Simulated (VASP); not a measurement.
# TiSe (P4/nmm) in VASP: single point with PBE+U

Aim: the single point of TiSe with PBE+U.

All numbers are computed with VASP 6.6.1; they aren't measurements. Logs are shortened: lines on timing, memory, paths and dates and some standing lists are left out, and cuts for length are marked.

## Step 1: The cell of the first run

It takes space group P4/nmm (No. 129, tetragonal). The conventional cell has a = 4.234 Å, b = 4.234 Å, c = 6.199 Å, α = 90.00°, β = 90.00°, γ = 90.00°. Within 3.5 Å of Ti (site symmetry -4m2) lie 4 Se at 2.69 Å and 4 Ti at 2.99 Å. Within 3.5 Å of Se (site symmetry 4mm) lie 4 Ti at 2.69 Å.

## Step 2: Single point, PBE+U, collinear spin, zero start

Contents of INCAR:

```
ALGO     = Normal         # electronic algorithm
EDIFF    = 1E-6           # SCF threshold, eV
ENCUT    = 500            # plane-wave cutoff, eV
GGA      = PE             # functional
GGA_COMPAT= F            
ISIF     = 2              # what is computed and relaxed
ISMEAR   = 0              # smearing method
ISPIN    = 2              # spin polarisation
LASPH    = T              # aspherical terms in the spheres
LCHARG   = F              # write CHGCAR
LDAU     = T              # DFT+U
LDAUJ    = 0.7 0        
LDAUL    = 2 -1           # shell
LDAUPRINT= 1            
LDAUTYPE = 1            
LDAUU    = 5 0            # U, eV
LMAXMIX  = 4              # l up to which the mixer works
LORBIT   = 11             # projections on sites
LREAL    = F              # projectors in reciprocal space
LWAVE    = F              # write WAVECAR
MAGMOM   = 0 0 0 0        # initial moments
NBANDS   = 30             # bands
NELM     = 200            # most SCF steps
PREC     = Accurate       # precision mode
SIGMA    = 0.05           # smearing width, eV
```

Contents of KPOINTS:

```
k-points
0
Gamma
  5 5 3
```

Contents of POSCAR:

```
TiSe
1.0
    4.2339940000      0.0000000000      0.0000000000
    0.0000000000      4.2339940000      0.0000000000
    0.0000000000      0.0000000000      6.1993758300
Ti Se
2 2
Direct
    0.0000000000      0.0000000000      0.0000000000
    0.5000000000      0.5000000000      0.0000000000
    0.5000000000      0.0000000000      0.2670000000
    0.0000000000      0.5000000000      0.7330000000
```

Potentials or basis: VASP PAW PBE potentials, release 64 (Ti_sv, Se).

Launch:

```sh
$ cat potpaw_PBE.64/Ti_sv/POTCAR potpaw_PBE.64/Se/POTCAR > POTCAR
$ mpirun -np 1 vasp_std > vasp.out
```

OUTCAR:

```text
EDIFF = 1E-6
   ENCUT = 500
   GGA = PE
   ISIF = 2
   ISMEAR = 0
   ISPIN = 2
   LASPH = T
   LORBIT = 11
   LREAL = F
   NELM = 200
   PREC = Accurate

 ion  position               nearest neighbor table
   1  0.000  0.000  0.000-   3 2.69   4 2.69   4 2.69   3 2.69
   2  0.500  0.500  0.000-   3 2.69   4 2.69   3 2.69   4 2.69
   3  0.500  0.000  0.267-   1 2.69   2 2.69   2 2.69   1 2.69
   4  0.000  0.500  0.733-   1 2.69   2 2.69   1 2.69   2 2.69

  LATTYP: Found a simple tetragonal cell.
 ALAT       =     4.2339940000
 C/A-ratio  =     1.4641909814

  Lattice vectors:

 A1 = (   4.2339940000,   0.0000000000,   0.0000000000)
 A2 = (   0.0000000000,   4.2339940000,   0.0000000000)
 A3 = (   0.0000000000,   0.0000000000,   6.1993758300)

Analysis of symmetry for initial positions (statically):
=====================================================================
 Subroutine PRICEL returns:
 Original cell was already a primitive cell.

 Routine SETGRP: Setting up the symmetry group for a
 simple tetragonal supercell.

 Subroutine GETGRP returns: Found 16 space group operations
 (whereof  8 operations were pure point group operations)
 out of a pool of 16 trial point group operations.

The static configuration has the point symmetry D_2d.
 The point group associated with its full space group is D_4h.

Analysis of symmetry for dynamics (positions and initial velocities):
=====================================================================
 Subroutine PRICEL returns:
 Original cell was already a primitive cell.

 Routine SETGRP: Setting up the symmetry group for a
 simple tetragonal supercell.

 Subroutine GETGRP returns: Found 16 space group operations
 (whereof  8 operations were pure point group operations)
 out of a pool of 16 trial point group operations.

The dynamic configuration has the point symmetry D_2d.
 The point group associated with its full space group is D_4h.

Analysis of structural, dynamic, and magnetic symmetry:
=====================================================================
 Subroutine PRICEL returns:
 Original cell was already a primitive cell.

 Routine SETGRP: Setting up the symmetry group for a
 simple tetragonal supercell.

 Subroutine GETGRP returns: Found 16 space group operations
 (whereof  8 operations were pure point group operations)
 out of a pool of 16 trial point group operations.

The overall configuration has the point symmetry D_2d.
 The point group associated with its full space group is D_4h.

 Subroutine INISYM returns: Found 16 space group operations
 (whereof  8 operations are pure point group operations),
 and found     1 'primitive' translations

----------------------------------------------------------------------------------------

                                     Primitive cell

  volume of cell :     111.1344

  direct lattice vectors                    reciprocal lattice vectors
     4.233994000  0.000000000  0.000000000     0.236183613  0.000000000  0.000000000
     0.000000000  4.233994000  0.000000000     0.000000000  0.236183613  0.000000000
     0.000000000  0.000000000  6.199375830     0.000000000  0.000000000  0.161306562

  length of vectors
[... 141 lines left out ...]
  o =  0.0880  v =  0.0000 -0.0000 -0.0000  0.0000  1.0000  0.0000  0.0000  0.0000  0.0000  0.0000      0.0000  0.0000  0.0000  0.0000  0.0000  0.0000  0.0000  0.0000  0.0000  0.0000
  o =  0.0898  v =  0.0000  0.0000  0.0000  0.0000  0.0000  0.0000  0.0000 -1.0000 -0.0000  0.0000      0.0000  0.0000  0.0000  0.0000  0.0000  0.0000  0.0000  0.0000  0.0000  0.0000
  o =  0.0903  v =  0.0000  0.0000  1.0000  0.0000  0.0000  0.0000  0.0000  0.0000  0.0000  0.0000      0.0000  0.0000  0.0000  0.0000  0.0000  0.0000  0.0000  0.0000  0.0000  0.0000
  o =  0.1694  v =  0.0000  0.0000  0.0000  0.0000  0.0000  0.0000 -0.0194  0.0000 -0.9998 -0.0000      0.0000  0.0000  0.0000  0.0000  0.0000  0.0000  0.0000  0.0000  0.0000  0.0000
  o =  0.1694  v =  0.0000  0.0000  0.0000  0.0000  0.0000  0.0000  0.9998  0.0000 -0.0194  0.0000      0.0000  0.0000  0.0000  0.0000  0.0000  0.0000  0.0000  0.0000  0.0000  0.0000
  o =  0.1698  v =  0.0000 -0.0290  0.0000 -0.9996 -0.0000  0.0000  0.0000  0.0000  0.0000  0.0000      0.0000  0.0000  0.0000  0.0000  0.0000  0.0000  0.0000  0.0000  0.0000  0.0000
  o =  0.1698  v =  0.0000 -0.9996  0.0000  0.0290 -0.0000  0.0000  0.0000  0.0000  0.0000  0.0000      0.0000  0.0000  0.0000  0.0000  0.0000  0.0000  0.0000  0.0000  0.0000  0.0000
  o =  0.3701  v =  1.0000  0.0000  0.0000  0.0000  0.0000  0.0000  0.0000  0.0000  0.0000  0.0000      0.0000  0.0000  0.0000  0.0000  0.0000  0.0000  0.0000  0.0000  0.0000  0.0000
  o =  0.3702  v =  0.0000  0.0000  0.0000  0.0000  0.0000  1.0000  0.0000  0.0000  0.0000  0.0000      0.0000  0.0000  0.0000  0.0000  0.0000  0.0000  0.0000  0.0000  0.0000  0.0000

atom =   2  type =  1  l = 2

 onsite density matrix

spin component  1

  0.3701  0.0000  0.0000  0.0000  0.0000
  0.0000  0.1698  0.0000 -0.0000 -0.0000
  0.0000  0.0000  0.0903 -0.0000  0.0000
  0.0000 -0.0000 -0.0000  0.1698  0.0000
  0.0000 -0.0000  0.0000  0.0000  0.0880

spin component  2

  0.3702  0.0000 -0.0000  0.0000  0.0000
  0.0000  0.1694  0.0000  0.0000 -0.0000
 -0.0000  0.0000  0.0898 -0.0000  0.0000
  0.0000  0.0000 -0.0000  0.1694  0.0000
  0.0000 -0.0000  0.0000  0.0000  0.0879

 occupancies and eigenvectors

  o =  0.0879  v =  0.0000  0.0000  0.0000  0.0000  0.0000  0.0000  0.0000 -0.0000 -0.0000  1.0000      0.0000  0.0000  0.0000  0.0000  0.0000  0.0000  0.0000  0.0000  0.0000  0.0000
  o =  0.0880  v =  0.0000 -0.0000 -0.0000 -0.0000  1.0000  0.0000  0.0000  0.0000  0.0000  0.0000      0.0000  0.0000  0.0000  0.0000  0.0000  0.0000  0.0000  0.0000  0.0000  0.0000
  o =  0.0898  v =  0.0000  0.0000  0.0000  0.0000  0.0000  0.0000 -0.0000  1.0000 -0.0000  0.0000      0.0000  0.0000  0.0000  0.0000  0.0000  0.0000  0.0000  0.0000  0.0000  0.0000
  o =  0.0903  v =  0.0000  0.0000 -1.0000 -0.0000 -0.0000  0.0000  0.0000  0.0000  0.0000  0.0000      0.0000  0.0000  0.0000  0.0000  0.0000  0.0000  0.0000  0.0000  0.0000  0.0000
  o =  0.1694  v =  0.0000  0.0000  0.0000  0.0000  0.0000  0.0000 -1.0000 -0.0000 -0.0027  0.0000      0.0000  0.0000  0.0000  0.0000  0.0000  0.0000  0.0000  0.0000  0.0000  0.0000
  o =  0.1694  v =  0.0000  0.0000  0.0000  0.0000  0.0000  0.0000  0.0027 -0.0000 -1.0000 -0.0000      0.0000  0.0000  0.0000  0.0000  0.0000  0.0000  0.0000  0.0000  0.0000  0.0000
  o =  0.1698  v =  0.0000 -1.0000 -0.0000 -0.0027 -0.0000  0.0000  0.0000  0.0000  0.0000  0.0000      0.0000  0.0000  0.0000  0.0000  0.0000  0.0000  0.0000  0.0000  0.0000  0.0000
  o =  0.1698  v =  0.0000 -0.0027 -0.0000  1.0000  0.0000  0.0000  0.0000  0.0000  0.0000  0.0000      0.0000  0.0000  0.0000  0.0000  0.0000  0.0000  0.0000  0.0000  0.0000  0.0000
  o =  0.3701  v =  1.0000  0.0000  0.0000  0.0000  0.0000  0.0000  0.0000  0.0000  0.0000  0.0000      0.0000  0.0000  0.0000  0.0000  0.0000  0.0000  0.0000  0.0000  0.0000  0.0000
  o =  0.3702  v =  0.0000  0.0000  0.0000  0.0000  0.0000  1.0000  0.0000  0.0000  0.0000  0.0000      0.0000  0.0000  0.0000  0.0000  0.0000  0.0000  0.0000  0.0000  0.0000  0.0000

 number of electron      35.9999994 magnetization       0.0032474

 Free energy of the ion-electron system (eV)
  ---------------------------------------------------
  ext. energy  EPLUGINS =         0.00000000
  ---------------------------------------------------
  free energy    TOTEN  =       -19.36037063 eV

  energy without entropy =      -19.35544705  energy(sigma->0) =      -19.35790884

 E-fermi :   3.9249     XC(G=0):  -8.7697

 val. band max:        3.8681285168   @ k =   0.2000   0.2000   0.3333
 cond. band min:       3.9437081962   @ k =   0.4000   0.2000   0.0000
 fundamental gap:      0.0755796794
 Fermi energy:         3.9249492576

 spin component 1

 k-point     1 :       0.0000    0.0000    0.0000
  band No.  band energies     occupation
      1     -54.7052      1.00000
      2     -54.6504      1.00000
      3     -31.1931      1.00000
      4     -31.1329      1.00000
      5     -30.8787      1.00000
      6     -30.8787      1.00000
[... 385 lines left out ...]
     29       9.9946      0.00000
     30      10.0599      0.00000
 Fermi energy:         3.9249492576

 spin component 2

 k-point     1 :       0.0000    0.0000    0.0000
  band No.  band energies     occupation
      1     -54.7040      1.00000
      2     -54.6493      1.00000
      3     -31.1913      1.00000
      4     -31.1311      1.00000
      5     -30.8779      1.00000
      6     -30.8779      1.00000
[... 385 lines left out ...]
     29       9.9951      0.00000
     30      10.0607      0.00000

------------------------ aborting loop because EDIFF is reached ----------------------------------------

  FORCE on cell =-STRESS in cart. coord.  units (eV):
  Direction    XX          YY          ZZ          XY          YZ          ZX
  --------------------------------------------------------------------------------------
  -------------------------------------------------------------------------------------
  Total       -3.5311233     -3.5311233     -4.5774887      0.0000000     -0.0000000      0.0000000
  in kB      -50.9067095    -50.9067095    -65.9917163      0.0000000     -0.0000000      0.0000000
  external PRESSURE =     -55.9350451 kB  Pullay stress =       0.0000000 kB

 VOLUME and BASIS-vectors are now :
 -----------------------------------------------------------------------------
  energy-cutoff  :      500.00
  volume of cell :      111.13
      direct lattice vectors                 reciprocal lattice vectors
     4.233994000  0.000000000  0.000000000     0.236183613  0.000000000  0.000000000
     0.000000000  4.233994000  0.000000000     0.000000000  0.236183613  0.000000000
     0.000000000  0.000000000  6.199375830     0.000000000  0.000000000  0.161306562

 POSITION                                       TOTAL-FORCE (eV/Angst)
 -----------------------------------------------------------------------------------
      0.00000      0.00000      0.00000         0.000000     -0.000000      0.000000
      2.11700      2.11700      0.00000         0.000000      0.000000      0.000000
      2.11700      0.00000      1.65523         0.000000     -0.000000     -1.432141
      0.00000      2.11700      4.54414         0.000000     -0.000000      1.432141
 -----------------------------------------------------------------------------------
    total drift:                                0.000000     -0.000000     -0.000000

  FREE ENERGIE OF THE ION-ELECTRON SYSTEM (eV)
  ---------------------------------------------------
  free  energy   TOTEN  =       -19.3603706281 eV

  energy  without entropy=      -19.3554470462  energy(sigma->0) =      -19.35790884

 total charge

# of ion       s       p       d       tot
------------------------------------------
    1        2.167   6.102   1.757  10.026
    2        2.167   6.102   1.757  10.026
    3        1.457   2.343   0.034   3.834
    4        1.457   2.343   0.034   3.834
--------------------------------------------------
tot          7.248  16.888   3.583  27.719

 magnetization (x)

# of ion       s       p       d       tot
------------------------------------------
    1        0.000   0.000   0.001   0.001
    2        0.000   0.000   0.001   0.001
    3        0.000   0.000   0.000   0.000
    4        0.000   0.000   0.000   0.000
--------------------------------------------------
tot          0.000   0.000   0.003   0.003
```

Wall time 70 s (1 thread of Intel Xeon (Emerald Rapids), shared host); peak memory 0.27 GiB.

What came out:

```
Free energy                                           : -19.3604 eV
Pressure                                              : -5.6 GPa
Largest force                                         : 1.432 eV/Å
Band gap on the k mesh                                : zero (filled and empty bands overlap)
Net moment                                            : 0.00 μB per cell
Valence electrons inside the program's atomic spheres : Ti 10.03; Se 3.83
```

Forces on the atoms (eV/Å):
```
Ti   0.000  0.000  0.000
Ti   0.000  0.000  0.000
Se   0.000  0.000 -1.432
Se   0.000  0.000  1.432
```

Levels at points of the mesh, in eV from the Fermi level:
Spin up:
```tsv
k point	band 14	band 15	band 16	band 17	band 18	band 19	band 20	band 21
(0.00, 0.00, 0.00)	-3.32	-3.13	-3.13	-1.45	0.23	0.50	0.80	0.87
```
Spin down:
| k point | band 15 | band 16 | band 17 | band 18 | band 19 | band 20 |
| --- | --- | --- | --- | --- | --- | --- |
| (0.00, 0.00, 0.00) | -3.13 | -3.13 | -1.46 | 0.23 | 0.50 | 0.80 |

Eigenvalues of the final occupation matrices:
```
    site  spin  trace               eigenvalues
site 1 d     1   0.89  0.09 0.09 0.17 0.17 0.37
site 1 d     2   0.89  0.09 0.09 0.17 0.17 0.37
site 2 d     1   0.89  0.09 0.09 0.17 0.17 0.37
site 2 d     2   0.89  0.09 0.09 0.17 0.17 0.37
```

Caveat: the cell stands under tension; this functional lacks dispersion, which binds layers or chains, so the pressure and a relaxed spacing across them are unreliable; forces of over 1 eV/Å act on the atoms, so gaps and moduli don't describe the material at rest.

The gap in the log of VASP goes by the Fermi energy; the results here count the filled bands.